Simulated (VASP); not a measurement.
Wanted: the native input for a VASP 6.6.1 run.

```yaml
Task: single point
Functional: PBE
Potentials_or_basis: VASP PAW PBE potentials, release 64 (Zn)
Cutoff: 520 eV
k_mesh: 17 × 17 × 17
Occupations: fermi-dirac, width 0.05 eV
Spin: no spin polarisation
Dipole_correction: no
Further_INCAR_settings: ALGO = Normal; EDIFF = 1e-07; NBANDS = 12
```

The structure of Zn lies in POSCAR:

```
Zn
1.0
   -1.5819036366      1.5819036366      1.5819036366
    1.5819036366     -1.5819036366      1.5819036366
    1.5819036366      1.5819036366     -1.5819036366
Zn
1
Direct
    0.0000000000      0.0000000000      0.0000000000
```

This cell differs from its parent crystal: volume scaled by 1.03.

One way to write it, as run:

INCAR

```
SYSTEM = Zn
PREC = Accurate
ENCUT = 520
EDIFF = 1E-7
ISMEAR = -1
SIGMA = 0.05
LREAL = .False.
LASPH = .True.
NELM = 60
ALGO = Normal
ISIF = 2
LWAVE = .False.
LCHARG = .False.
GGA = PE
NBANDS = 12
```

KPOINTS

```
regular mesh
0
Gamma
  17 17 17
  0 0 0
```

Potentials or basis: VASP PAW PBE potentials, release 64 (Zn).

Run with:

```console
$ cat potpaw_PBE.64/Zn/POTCAR > POTCAR
$ mpirun -np 1 vasp_std > vasp.out
```

It gave:

```
Pressure               : -1.6 GPa
Band gap on the k mesh : zero (band 6 reaches 6.43 eV, above the bottom of band 7 at 1.93 eV)
```

Run time: 26 s on 1 thread of Intel(R) Xeon(R) Platinum 8259CL CPU @ 2.50GHz (Skylake/Cascade Lake), on a shared host, peak memory 0.14 GiB.
